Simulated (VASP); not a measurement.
A run of VASP 6.6.1:

File INCAR:

```
PREC = Accurate
ENCUT = 520
EDIFF = 1E-6
ISMEAR = 0
SIGMA = 0.05
LREAL = False
LASPH = True
NELM = 100
ALGO = Normal
ISIF = 2
LWAVE = False
LCHARG = False
GGA = PS
NBANDS = 24
```

File KPOINTS:

```
regular mesh
0
Gamma
  6 6 6
```

Contents of POSCAR:

```
RaS
1.0
    2.0784774055     -6.0658145147      0.0000000000
    2.0784774055      6.0658145147      0.0000000000
    0.0000000000      0.0000000000      5.0214005616
Ra S
2 2
Direct
    0.8815283752      0.1184716248      0.2500000000
    0.1184716248      0.8815283752      0.7500000000
    0.6206672684      0.3793327316      0.2500000000
    0.3793327316      0.6206672684      0.7500000000
```

Potentials or basis: VASP PAW PBE potentials, release 64 (Ra_sv, S).

Command:

```console
$ cat potpaw_PBE.64/Ra_sv/POTCAR potpaw_PBE.64/S/POTCAR > POTCAR
$ mpirun -np 1 vasp_std > vasp.out
```

Hardware: 1 thread of AMD EPYC 9R45 96-Core Processor (Zen 5) (shared host).

Problem. Estimate the wall time of this run.

Solution. Wall time 3.6 min on 1 thread of AMD EPYC 9R45 96-Core Processor (Zen 5) (shared host), peak memory 0.35 GiB. Counts: scf iterations 18, k points 52.
